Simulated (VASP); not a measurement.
**NaCl: single point with PBEsol**

The system is NaCl.

```
Na Cl
1.0
     0.00000    2.51455    2.51455
     2.51455    0.00000    2.51455
     2.51455    2.51455    0.00000
Na Cl
1 1
Cartesian
  0.0000 0.0000 0.0000
  2.5146 2.5146 2.5146
```

| Property | Result |
| --- | --- |
| Program | VASP 6.6.1 |
| Task | single point |
| Functional | PBEsol |
| Potentials or basis | VASP PAW PBE potentials, release 64 (Na_pv, Cl) |
| Cutoff | 500 eV |
| k mesh | 12 × 12 × 12 |
| Occupations | gaussian, width 0.02 eV |
| Spin | no spin polarisation |

| Property | Result |
| --- | --- |
| Pressure | 18.2 GPa |
| Band gap on the k mesh | 6.59 eV |

Levels at points of the mesh, in eV from the valence-band top:
| k point | band 4 | band 5 | band 6 | band 7 | band 8 | band 9 | band 10 | band 11 |
| --- | --- | --- | --- | --- | --- | --- | --- | --- |
| (0.00, 0.00, 0.00) | -13.76 | 0.00 | 0.00 | 0.00 | 6.59 | 11.11 | 11.11 | 11.11 |
| (0.50, 0.00, 0.00) | -12.82 | -3.31 | -0.55 | -0.55 | 7.55 | 11.55 | 11.55 | 13.52 |
| (0.50, 0.50, 0.00) | -12.80 | -2.85 | -1.03 | -1.03 | 7.26 | 8.34 | 13.86 | 16.43 |

Wall time 28 s on 1 thread of AMD EPYC (Zen 3) (shared host), peak memory 0.13 GiB.

Caveat: the cell stands under pressure; the PAW data sets were made with another functional, which shifts forces and pressure a little. A k mesh can miss the band edges.
